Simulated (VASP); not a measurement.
## Si10C10Cl: single point with PBEsol

The system is Si10C10Cl, a slab with vacuum.

```xyz
42
Lattice="6.1660 0.0000 0.0000 0.0000 8.7200 0.0000 0.0000 0.0000 21.6660" Properties=species:S:1:pos:R:3 pbc="T T T"
Si    0.0000    0.0000    2.5000
Si    4.6245    2.1800    4.0415
Si    1.5415    2.1800    4.0415
Si    3.0830    0.0000    2.5000
Si    3.0866    0.0455    5.5619
Si    1.5552    2.2051    7.1842
Si    4.6153    2.1975    7.2006
Si    6.1666    0.0463    5.5612
Si    6.1822    0.1871    8.4135
Si    3.0757    0.1959    8.4253
Si    0.0000    4.3600    2.5000
Si    4.6245    6.5400    4.0415
Si    1.5415    6.5400    4.0415
Si    3.0830    4.3600    2.5000
Si    3.0945    4.3723    5.5912
Si    1.5508    6.5681    7.0570
Si    4.6300    6.5349    7.1608
Si    6.1541    4.3872    5.5571
Si    6.0974    4.5887    8.4283
Si    3.1431    4.4346    8.6994
C     0.0000    3.2700    4.0415
C     3.0830    3.2700    4.0415
C     4.6245    1.0900    2.5000
C     1.5415    1.0900    2.5000
C     3.0770    3.3000    7.1723
C     6.1760    3.2786    7.1409
C     1.5436    1.1258    5.5959
C     4.6260    1.1305    5.6034
C     4.6334    1.0296    8.6427
C     1.5410    1.0664    8.6244
C     0.0000    7.6300    4.0415
C     3.0830    7.6300    4.0415
C     4.6245    5.4500    2.5000
C     1.5415    5.4500    2.5000
C     3.0890    7.6075    7.1102
C     6.1722    7.6051    7.0965
C     1.5433    5.4408    5.5813
C     4.6210    5.4665    5.5871
C     4.6192    5.4871    8.6823
C     1.5490    5.4798    8.6414
Cl    3.0308    3.4678   10.5223
Cl    1.5053    6.6727   10.0050
```

| Item | Value |
| --- | --- |
| Program | VASP 6.6.1 |
| Task | single point |
| Functional | PBEsol |
| Potentials or basis | VASP PAW PBE potentials, release 64 (Si, C, Cl) |
| Cutoff | 520 eV |
| k mesh | 3 × 2 × 1 |
| Occupations | gaussian, width 0.03 eV |
| Spin | no spin polarisation |

| Item | Value |
| --- | --- |
| Largest force | 3.421 eV/Å |
| Band gap on the k mesh | zero (filled and empty bands overlap) |

Forces in eV/Å, atoms in the order of the input:
```
Si   0.006  2.788  1.607
Si  -0.045 -0.208 -0.908
Si   0.059 -0.202 -0.908
Si  -0.001  2.797  1.610
Si   0.000 -0.009 -0.014
Si  -0.002  0.020  0.026
Si   0.001  0.014  0.041
Si  -0.001 -0.006 -0.014
Si   0.012 -0.039  0.011
Si  -0.012 -0.031  0.010
Si  -0.021  2.939  1.677
Si  -0.043 -0.404 -0.926
Si   0.025 -0.421 -1.114
Si   0.039  2.933  1.761
Si  -0.001 -0.005 -0.013
Si  -0.001 -0.022  0.061
Si   0.000 -0.008  0.031
Si  -0.001 -0.008 -0.008
Si   0.052  0.024  0.001
Si  -0.039 -0.047  0.147
C   -0.019 -0.831 -0.383
C    0.022 -0.762 -0.263
C    0.009 -1.838 -0.423
C   -0.018 -1.824 -0.444
C    0.006  0.000  0.023
C   -0.003 -0.012  0.002
C   -0.002 -0.001  0.023
C    0.000 -0.003  0.019
C   -0.006  0.002 -0.022
C    0.006  0.000 -0.007
C    0.007 -0.661 -0.257
C    0.003 -0.659 -0.240
C   -0.005 -1.848 -0.498
C   -0.012 -1.782 -0.454
C    0.000  0.013  0.024
C   -0.002  0.005  0.028
C   -0.003  0.002 -0.011
C    0.003  0.013  0.006
C   -0.024  0.000  0.003
C   -0.004  0.142  0.176
Cl   0.003  0.086 -0.140
Cl   0.011 -0.145 -0.242
```

Levels at points of the mesh, in eV from the Fermi level:
```csv
k point,band 85,band 86,band 87,band 88,band 89,band 90
"(0.00, 0.00, 0.00)",-0.46,-0.15,-0.03,0.00,0.34,0.46
"(0.00, 0.50, 0.00)",-0.37,-0.10,0.00,0.22,0.27,0.76
```

Wall time 59 min on 1 thread of Intel Xeon 8259CL (shared host), peak memory 1.2 GiB.

Caveat: the k points lie up to 0.36 Å⁻¹ apart; there is no dipole correction, which matters where the two faces differ; the PAW data sets were made with another functional, which shifts forces and pressure a little.
